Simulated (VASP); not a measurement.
# BaZrO3 (Pm-3m) in VASP: further runs

Runs on BaZrO3. Level: PBE. Tasks: single point.

Program: VASP 6.6.1. These are calculated values, not measurements. Logs are shortened: lines on timing, memory, paths and dates and some standing lists are left out, and cuts for length are marked.

## Step 1: The cell of the first run

The structure is cubic, space group Pm-3m (No. 221). Conventional cell: a = 4.205 Å, b = 4.205 Å, c = 4.205 Å, α = 90.00°, β = 90.00°, γ = 90.00°. Within 3.9 Å of Ba (site symmetry m-3m) lie 12 O at 2.97 Å and 8 Zr at 3.64 Å. Zr (site symmetry m-3m) has 6 O at 2.10 Å within 2.8 Å. O (site symmetry 4/mmm) has 2 Zr at 2.10 Å within 2.8 Å.

## Step 2: Single point, PBE

Contents of INCAR:

```
PREC = Accurate ; ENCUT = 600
EDIFF = 1E-6 ; ISMEAR = 0
SIGMA = 0.01 ; LREAL = F
LASPH = T ; NELM = 120
ALGO = Normal ; ISIF = 2
LWAVE = F ; LCHARG = F
GGA = PE ; NBANDS = 28
GGA_COMPAT = F
```

Contents of KPOINTS:

```
regular mesh
0
Gamma
  4 4 4
```

Contents of POSCAR:

```
BaZrO3
1.0
    4.2053548701      0.0000000000      0.0000000000
    0.0000000000      4.2053548701      0.0000000000
    0.0000000000      0.0000000000      4.2053548701
Ba Zr O
1 1 3
Direct
    0.0000000000      0.0000000000      0.0000000000
    0.5000000000      0.5000000000      0.5000000000
    0.5000000000      0.5000000000      0.0000000000
    0.5000000000      0.0000000000      0.5000000000
    0.0000000000      0.5000000000      0.5000000000
```

Potentials or basis: VASP PAW PBE potentials, release 64 (Ba_sv, Zr_sv, O).

Command:

```sh
cat potpaw_PBE.64/Ba_sv/POTCAR potpaw_PBE.64/Zr_sv/POTCAR potpaw_PBE.64/O/POTCAR > POTCAR
mpirun -np 1 vasp_std > vasp.out
```

OUTCAR:

```text
PREC = Accurate
   ENCUT = 600
   EDIFF = 1E-6
   ISMEAR = 0
   LREAL = F
   LASPH = T
   NELM = 120
   ISIF = 2
   GGA = PE

 ion  position               nearest neighbor table
   1  0.000  0.000  0.000-   3 2.97   4 2.97   5 2.97   4 2.97   5 2.97   3 2.97   5 2.97   5 2.97
                             3 2.97   4 2.97   4 2.97   3 2.97   2 3.64   2 3.64   2 3.64   2 3.64
   2  0.500  0.500  0.500-   3 2.10   4 2.10   5 2.10   3 2.10   4 2.10   5 2.10   1 3.64   1 3.64
                             1 3.64   1 3.64   1 3.64   1 3.64   1 3.64   1 3.64
   3  0.500  0.500  0.000-   2 2.10   2 2.10   1 2.97   1 2.97   1 2.97   1 2.97
   4  0.500  0.000  0.500-   2 2.10   2 2.10   1 2.97   1 2.97   1 2.97   1 2.97
   5  0.000  0.500  0.500-   2 2.10   2 2.10   1 2.97   1 2.97   1 2.97   1 2.97

  LATTYP: Found a simple cubic cell.
 ALAT       =     4.2053548701

  Lattice vectors:

 A1 = (   4.2053548701,   0.0000000000,   0.0000000000)
 A2 = (   0.0000000000,   4.2053548701,   0.0000000000)
 A3 = (   0.0000000000,   0.0000000000,   4.2053548701)

Analysis of symmetry for initial positions (statically):
=====================================================================
 Subroutine PRICEL returns:
 Original cell was already a primitive cell.

 Routine SETGRP: Setting up the symmetry group for a
 simple cubic supercell.

 Subroutine GETGRP returns: Found 48 space group operations
 (whereof 48 operations were pure point group operations)
 out of a pool of 48 trial point group operations.

The static configuration has the point symmetry O_h .

Analysis of symmetry for dynamics (positions and initial velocities):
=====================================================================
 Subroutine PRICEL returns:
 Original cell was already a primitive cell.

 Routine SETGRP: Setting up the symmetry group for a
 simple cubic supercell.

 Subroutine GETGRP returns: Found 48 space group operations
 (whereof 48 operations were pure point group operations)
 out of a pool of 48 trial point group operations.

The dynamic configuration has the point symmetry O_h .

 Subroutine INISYM returns: Found 48 space group operations
 (whereof 48 operations are pure point group operations),
 and found     1 'primitive' translations

----------------------------------------------------------------------------------------

                                     Primitive cell

  volume of cell :      74.3717

  direct lattice vectors                    reciprocal lattice vectors
     4.205354870  0.000000000  0.000000000     0.237792061  0.000000000  0.000000000
     0.000000000  4.205354870  0.000000000     0.000000000  0.237792061  0.000000000
     0.000000000  0.000000000  4.205354870     0.000000000  0.000000000  0.237792061

  length of vectors
     4.205354870  4.205354870  4.205354870     0.237792061  0.237792061  0.237792061

  position of ions in fractional coordinates (direct lattice)
     0.000000000  0.000000000  0.000000000
     0.500000000  0.500000000  0.500000000
     0.500000000  0.500000000  0.000000000
     0.500000000  0.000000000  0.500000000
     0.000000000  0.500000000  0.500000000

  ion indices of the primitive-cell ions
   primitive index   ion index
                 1           1
                 2           2
                 3           3
                 4           4
                 5           5

----------------------------------------------------------------------------------------

 KPOINTS: regular mesh

Automatic generation of k-mesh.
 Grid dimensions read from file:
 generate k-points for:    4    4    4

 Generating k-lattice:

  Cartesian coordinates                     Fractional coordinates (reciprocal lattice)
     0.059448015  0.000000000  0.000000000     0.250000000  0.000000000  0.000000000
     0.000000000  0.059448015  0.000000000     0.000000000  0.250000000  0.000000000
     0.000000000  0.000000000  0.059448015     0.000000000  0.000000000  0.250000000

  Length of vectors
     0.059448015  0.059448015  0.059448015

  Shift w.r.t. Gamma in fractional coordinates (k-lattice)
     0.000000000  0.000000000  0.000000000

 Subroutine IBZKPT returns following result:
 ===========================================

 Found     10 irreducible k-points:

 Following reciprocal coordinates:
            Coordinates               Weight
  0.000000  0.000000  0.000000      1.000000
  0.250000  0.000000  0.000000      6.000000
  0.500000  0.000000  0.000000      3.000000
  0.250000  0.250000  0.000000     12.000000
  0.500000  0.250000  0.000000     12.000000
  0.500000  0.500000  0.000000      3.000000
  0.250000  0.250000  0.250000      8.000000
  0.500000  0.250000  0.250000     12.000000
  0.500000  0.500000  0.250000      6.000000
  0.500000  0.500000  0.500000      1.000000
   k-points           NKPTS =     10   k-points in BZ     NKDIM =     10   number of bands    NBANDS=     28
   number of dos      NEDOS =    301   number of ions     NIONS =      5
   total plane-waves  NPLWV =  46656
   dimension x,y,z NGX =    36 NGY =   36 NGZ =   36
   dimension x,y,z NGXF=    72 NGYF=   72 NGZF=   72
   ions per type =               1   1   3
   NGX,Y,Z   is equivalent  to a cutoff of  14.23, 14.23, 14.23 a.u.
   NGXF,Y,Z  is equivalent  to a cutoff of  28.46, 28.46, 28.46 a.u.
 SYSTEM =  unknown system
   PREC   = accura    normal or accurate (medium, high low for compatibility)
   ISTART =      0    job   : 0-new  1-cont  2-samecut
   ICHARG =      2    charge: 1-file 2-atom 10-const
   ISPIN  =      1    spin polarized calculation?
   LNONCOLLINEAR =      F non collinear calculations
   LSORBIT =      F    spin-orbit coupling
   LASPH  =      T    aspherical Exc in radial PAW
   ENCUT  =  600.0 eV  44.10 Ry    6.64 a.u.   8.40  8.40  8.40*2*pi/ulx,y,z
   NELM   =    120;   NELMIN=  2; NELMDL= -5     # of ELM steps
   EDIFF  = 0.1E-05   stopping-criterion for ELM
   LREAL  =      F    real-space projection
   EDIFFG = 0.1E-04   stopping-criterion for IOM
   NSW    =      0    number of steps for IOM
   IBRION =     -1    ionic relax: 0-MD 1-quasi-New 2-CG
   NFREE  =      0    steps in history (QN), initial steepest desc. (CG)
   ISIF   =      2    stress and relaxation
   ISYM   =      2    0-nonsym 1-usesym 2-fastsym
   POTIM  = 0.5000    time-step for ionic-motion
   TEBEG  =    0.0;   TEEND  =   0.0 temperature during run
   PSTRESS=    0.0 pullay stress
   NELECT =      40.0000    total number of electrons
   NUPDOWN=      -1.0000    fix difference up-down
   EMIN   =  10.00;   EMAX   =-10.00  energy-range for DOS
   EFERMI =   0.00;   METHOD = LEGACY
   ISMEAR =     0;   SIGMA  =   0.01  broadening in eV -4-tet -1-fermi 0-gaus
   EFERMI_NEDOS =   21; number of points for ismear=-14 and -15
   IALGO  =     38    algorithm
   IMIX   =      4    mixing-type and parameters
     AMIX     =   0.40;   BMIX     =  1.00
     AMIX_MAG =   1.60;   BMIX_MAG =  1.00
  volume/ion in A,a.u.               =      14.87       100.38
  Fermi-wavevector in a.u.,A,eV,Ry     =   1.331350  2.515886 24.116222  1.772492
  Thomas-Fermi vector in A             =   2.460368
   LORBIT       =      0    0 simple, 1 ext, 2 COOP (PROOUT), +10 PAW based schemes
   GGA     = PE    functional components
   LHFCALC =     F    Hartree Fock is set to
   AEXX    =    0.0000 exact exchange contribution
   IVDW    =     0    specifies the selected vdW correction
   LEPSILON=     F    determine dielectric tensor
   LRPA    =     F    only Hartree local field effects (RPA)
 non-spin polarized calculation
 Gauss-broadening in eV      SIGMA  =   0.01
  energy-cutoff  :      600.00
  volume of cell :       74.37
 maximum number of plane-waves:      2517
 NGX is ok and might be reduce to    36
   NGX = 17   NGY = 17   NGZ = 17

 number of electron      40.0000015 magnetization

 Free energy of the ion-electron system (eV)
  ---------------------------------------------------
  ext. energy  EPLUGINS =         0.00000000
  ---------------------------------------------------
  free energy    TOTEN  =       -41.70405440 eV

  energy without entropy =      -41.70405440  energy(sigma->0) =      -41.70405440

 E-fermi :   3.9144     XC(G=0): -10.7205

 val. band max:        3.7196307762   @ k =   0.5000   0.5000   0.5000
 cond. band min:       6.8814111633   @ k =   0.0000   0.0000   0.0000
 fundamental gap:      3.1617803871
 Fermi energy:         3.9143919160

 k-point     1 :       0.0000    0.0000    0.0000
  band No.  band energies     occupation
      1     -43.3727      2.00000
      2     -21.6279      2.00000
      3     -21.5198      2.00000
      4     -21.5198      2.00000
      5     -21.5198      2.00000
      6     -12.6348      2.00000
[... 20 lines left out ...]
     27      11.0538      0.00000
     28      11.0538      0.00000

 k-point     2 :       0.2500    0.0000    0.0000
  band No.  band energies     occupation
      1     -43.3712      2.00000
      2     -21.7785      2.00000
      3     -21.5165      2.00000
      4     -21.5165      2.00000
      5     -21.4600      2.00000
      6     -12.6832      2.00000
[... 20 lines left out ...]
     27      11.0536      0.00000
     28      11.5594      0.00000

 k-point     3 :       0.5000    0.0000    0.0000
  band No.  band energies     occupation
      1     -43.3696      2.00000
      2     -21.8989      2.00000
      3     -21.5132      2.00000
      4     -21.5132      2.00000
      5     -21.4244      2.00000
      6     -12.7941      2.00000
[... 20 lines left out ...]
     27      11.0332      0.00000
     28      12.1706      0.00000

 k-point     4 :       0.2500    0.2500    0.0000
  band No.  band energies     occupation
      1     -43.3696      2.00000
      2     -21.7683      2.00000
      3     -21.6380      2.00000
      4     -21.5134      2.00000
      5     -21.4453      2.00000
      6     -12.5705      2.00000
[... 144 lines left out ...]
     27      11.2894      0.00000
     28      12.4258      0.00000

 k-point     9 :       0.5000    0.5000    0.2500
  band No.  band energies     occupation
      1     -43.3649      2.00000
      2     -21.7463      2.00000
      3     -21.7463      2.00000
      4     -21.6276      2.00000
      5     -21.5219      2.00000
      6     -11.9829      2.00000
[... 20 lines left out ...]
     27      11.7748      0.00000
     28      13.0390      0.00000

 k-point    10 :       0.5000    0.5000    0.5000
  band No.  band energies     occupation
      1     -43.3634      2.00000
      2     -21.7418      2.00000
      3     -21.7418      2.00000
      4     -21.7418      2.00000
      5     -21.5047      2.00000
      6     -11.4493      2.00000
[... 20 lines left out ...]
     27      12.7965      0.00000
     28      12.7965      0.00000

------------------------ aborting loop because EDIFF is reached ----------------------------------------

  FORCE on cell =-STRESS in cart. coord.  units (eV):
  Direction    XX          YY          ZZ          XY          YZ          ZX
  --------------------------------------------------------------------------------------
  -------------------------------------------------------------------------------------
  Total        1.5231858      1.5231858      1.5231858     -0.0000000      0.0000000     -0.0000000
  in kB       32.8137232     32.8137232     32.8137232     -0.0000000      0.0000000     -0.0000000
  external PRESSURE =      32.8137232 kB  Pullay stress =       0.0000000 kB

 VOLUME and BASIS-vectors are now :
 -----------------------------------------------------------------------------
  energy-cutoff  :      600.00
  volume of cell :       74.37
      direct lattice vectors                 reciprocal lattice vectors
     4.205354870  0.000000000  0.000000000     0.237792061  0.000000000  0.000000000
     0.000000000  4.205354870  0.000000000     0.000000000  0.237792061  0.000000000
     0.000000000  0.000000000  4.205354870     0.000000000  0.000000000  0.237792061

 POSITION                                       TOTAL-FORCE (eV/Angst)
 -----------------------------------------------------------------------------------
      0.00000      0.00000      0.00000         0.000000      0.000000      0.000000
      2.10268      2.10268      2.10268         0.000000      0.000000      0.000000
      2.10268      2.10268      0.00000         0.000000      0.000000      0.000000
      2.10268      0.00000      2.10268         0.000000      0.000000      0.000000
      0.00000      2.10268      2.10268         0.000000      0.000000      0.000000
 -----------------------------------------------------------------------------------
    total drift:                                0.000000      0.000000      0.000000

  FREE ENERGIE OF THE ION-ELECTRON SYSTEM (eV)
  ---------------------------------------------------
  free  energy   TOTEN  =       -41.7040543983 eV

  energy  without entropy=      -41.7040543983  energy(sigma->0) =      -41.70405440
```

Run time: 53 s. Hardware: 1 thread of Intel Xeon 8481C, shared host; peak memory 0.21 GiB.

What came out:

* Free energy: -41.7041 eV
* Pressure: 3.3 GPa
* Band gap on the k mesh: 3.16 eV (least direct gap 3.40 eV)

Caveat: the cell stands under pressure; spin-orbit coupling is left out, which moves the levels of the heavy elements. A k mesh can miss the band edges.

## Step 3: Single point, PBE

Contents of INCAR:

```
PREC = Accurate
ENCUT = 600
EDIFF = 1E-6
ISMEAR = 1
SIGMA = 0.2
LREAL = F
LASPH = T
NELM = 120
ALGO = Normal
ISIF = 2
LWAVE = F
LCHARG = T
GGA = PE
LELF = T
LVHAR = T
NBANDS = 28
GGA_COMPAT = F
```

Contents of KPOINTS:

```
Automatic mesh
0
Gamma
  4 4 4
```

POSCAR is that of step 2.

Potentials or basis: VASP PAW PBE potentials, release 64 (Ba_sv, Zr_sv, O).

Command:

```sh
cat potpaw_PBE.64/Ba_sv/POTCAR potpaw_PBE.64/Zr_sv/POTCAR potpaw_PBE.64/O/POTCAR > POTCAR
mpirun -np 1 vasp_std > vasp.out
```

Run time: 28 s. Hardware: 1 thread of Intel Xeon 8481C, shared host; peak memory 0.21 GiB.

Results (log left out):

```yaml
Free_energy: -41.7019 eV
Pressure: 3.3 GPa
Band_gap_on_the_k_mesh: 3.16 eV (least direct gap 3.40 eV)
```

Levels at points of the mesh, in eV from the valence-band top:
```csv
k point,band 16,band 17,band 18,band 19,band 20,band 21,band 22,band 23,band 24,band 25
"(0.00, 0.00, 0.00)",-0.97,-0.97,-0.24,-0.24,-0.24,3.16,3.16,3.16,4.64,4.64
"(0.50, 0.00, 0.00)",-1.72,-1.72,-1.65,-0.47,-0.47,3.60,5.64,5.64,6.39,6.63
"(0.50, 0.50, 0.00)",-2.37,-0.93,-0.93,-0.81,-0.08,5.61,5.61,6.39,6.44,7.62
"(0.50, 0.50, 0.50)",-2.53,-2.53,0.00,0.00,0.00,5.94,5.94,5.94,6.91,6.91
```

Caveat: the cell stands under pressure; spin-orbit coupling is left out, which moves the levels of the heavy elements.

(Part 1 of 2 ends here.)
